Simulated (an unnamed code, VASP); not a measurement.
**Two plane-wave programs on Au**

File INCAR:

```
SYSTEM = Au
PREC = Accurate ; ENCUT = 520
EDIFF = 1E-6 ; ISMEAR = 0
SIGMA = 0.1 ; LREAL = Auto
LASPH = .TRUE. ; NELM = 100
ALGO = Fast ; ISIF = 2
LWAVE = .FALSE. ; LCHARG = .FALSE.
LDIPOL = .TRUE. ; IDIPOL = 3
DIPOL = 0.5 0.5 0.652 ; GGA = PE
NBANDS = 96 ; KPAR = 4
```

The input KPOINTS:

```
regular mesh
0
G
  8 4 1
  0 0 0
```

Contents of POSCAR:

```
Au
1.0
    4.2144047896      0.0000000000      0.0000000000
    0.0000000000      8.4288095792      0.0000000000
    0.0000000000      0.0000000000     30.3936795114
Au
15
Direct
   -0.0034518114      0.2521542716      0.5551110128
   -0.0035465400      0.9210223417      0.5514871648
   -0.0035425747      0.5832245090      0.5515102957
    0.4959607447      0.4216479997      0.6017632852
    0.4959719689      0.0859583088      0.6018426955
    0.4958959179      0.7538923051      0.6020174268
    0.9952026952      0.5887554392      0.6510882563
    0.9949530998      0.2561057893      0.6523761605
    0.9952271237      0.9231458551      0.6510775183
    0.4940323956      0.7595470690      0.7036607667
    0.4939701713      0.4263238612      0.7045485295
    0.4939672615      0.0927735381      0.7045769562
    0.9935880302      0.9266672520      0.7475439907
    0.9935906357      0.5941267682      0.7475378337
    0.9935575068      0.2604591437      0.7479715323
```

Input for the unnamed code:

```yaml
crystal:
  lattice:
    - [4.2144047896, 0.0, 0.0]
    - [0.0, 8.4288095792, 0.0]
    - [0.0, 0.0, 30.3936795114]
  atoms:
    - { symbol: Au, position: [-0.0034518114, 0.2521542716, 0.5551110128] }
    - { symbol: Au, position: [-0.00354654, 0.9210223417, 0.5514871648] }
    - { symbol: Au, position: [-0.0035425747, 0.583224509, 0.5515102957] }
    - { symbol: Au, position: [0.4959607447, 0.4216479997, 0.6017632852] }
    - { symbol: Au, position: [0.4959719689, 0.0859583088, 0.6018426955] }
    - { symbol: Au, position: [0.4958959179, 0.7538923051, 0.6020174268] }
    - { symbol: Au, position: [0.9952026952, 0.5887554392, 0.6510882563] }
    - { symbol: Au, position: [0.9949530998, 0.2561057893, 0.6523761605] }
    - { symbol: Au, position: [0.9952271237, 0.9231458551, 0.6510775183] }
    - { symbol: Au, position: [0.4940323956, 0.759547069, 0.7036607667] }
    - { symbol: Au, position: [0.4939701713, 0.4263238612, 0.7045485295] }
    - { symbol: Au, position: [0.4939672615, 0.0927735381, 0.7045769562] }
    - { symbol: Au, position: [0.9935880302, 0.926667252, 0.7475439907] }
    - { symbol: Au, position: [0.9935906357, 0.5941267682, 0.7475378337] }
    - { symbol: Au, position: [0.9935575068, 0.2604591437, 0.7479715323] }
basis:
  ecutwfc: 420
kpoints:
  mp_grid: { grid: [8, 4, 1] }
hamiltonian:
  xc: pbe
scf:
  occupations: { method: gaussian, width: 0.1 }
output:
  forces: true
  stress: true
  eigenvalues: true
  write_density: true
  write_potential: true
  elf: true
  volumetric_format: npy
efield:
  axis: 3
  dipole_correction: true
  ramp_width: 0.04
```

Alike in both runs: task single point; functional PBE; k mesh 8 × 4 × 1; occupations gaussian, width 0.1 eV; no spin polarisation.

```csv
,VASP,unnamed code
version,VASP 6.6.1,unnamed code
potentials or method,"VASP PAW PBE potentials, release 64 (Au)","scalar-relativistic, plane waves, PAW"
plane-wave cutoff (eV),520,420
valence electrons in the cell,165,285
```

The unnamed code gave:

- gap on the k mesh at the Fermi level (eV): none
- rms of the force components (eV/Å): 0.141

Which values does VASP return?

gap on the k mesh at the Fermi level (eV): none; rms of the force components (eV/Å): 0.142.

Atom by atom the forces differ by 0.003 eV/Å (rms over components). A gap of «none» marks a metal or a gap that the smearing closes. With one functional, cell and mesh, what is left measures potentials, basis and numerics. VASP's potentials hold 165 valence electrons a cell and the unnamed code's 285, so a difference there can come from the potentials and not from the codes. The unnamed code's warnings: xc potential rough in thin density.

Spin-orbit coupling is off throughout.

Cost of the runs:

|  | unnamed code | VASP |
| --- | --- | --- |
| wall time | 43 s | not given |
| run on | 8 threads | 4 cores (one MPI rank each) |
| processor | Intel Xeon Platinum 8488C (Sapphire Rapids) | virtual AMD Turin |
| launch command | `dft run input.yaml --threads 8 --pin off --max-ram 20480MiB --backend cpu --events-out ev --progress --plain --runs-dir out` | `mpirun -np 4 vasp_std > vasp.out` |

Each time is that of a single run on a host shared with other jobs, which can slow it. A run may also have computed things that aren't shown. The unnamed code was a development build.
